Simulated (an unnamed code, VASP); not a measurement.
**MoSe2 in VASP and in the unnamed code**

```
Mo Se
1.0
     3.26853    0.00000    0.00000
    -1.63426    2.83063    0.00000
     0.00000    0.00000   13.09503
Mo Se
2 4
Direct
  0.33333 0.66667 0.25000
  0.66667 0.33333 0.75000
  0.33333 0.66667 0.62285
  0.66667 0.33333 0.12285
  0.33333 0.66667 0.87715
  0.66667 0.33333 0.37715
```

Alike in both runs: functional PBEsol; k mesh 6 × 6 × 2; occupations gaussian, width 0.1 eV; no spin polarisation.

The unnamed code relaxed the structure, and its values are those at the end. VASP's run is a single point on that final structure, the one shown.

|  | VASP | unnamed code |
| --- | --- | --- |
| version | VASP 6.6.1 | unnamed code |
| potentials or method | VASP PAW PBE potentials, release 64 (Mo_sv, Se) | scalar-relativistic, plane waves, PAW |
| plane-wave cutoff (eV) | 500 | 420 |
| valence electrons in the cell | 52 | 92 |

```csv
,VASP,unnamed code,unnamed code less VASP
gap on the k mesh at the Fermi level (eV),0.90,0.91,+0.004
least direct gap on the mesh (eV),1.49,1.49,-0.001
pressure (GPa),0.4,0.0,-0.34
rms of the force components (eV/Å),0.020,0.002,-0.0172
```

VASP's potentials were made for PBE, not for PBEsol. VASP's potentials hold 52 valence electrons a cell and the unnamed code's 92, so a difference there can come from the potentials and not from the codes.

Run times:

- unnamed code: 8 s of wall time on 2 threads of an Intel Xeon 6975P-C (Granite Rapids), started by `dft run input.yaml --threads 2 --pin off --max-ram 5120MiB --backend cpu --events-out ev --progress --plain --runs-dir out`.

Each time is that of a single run on a host shared with other jobs, which can slow it. The unnamed code's time covers its whole relaxation, of 5 steps. The unnamed code was a development build.
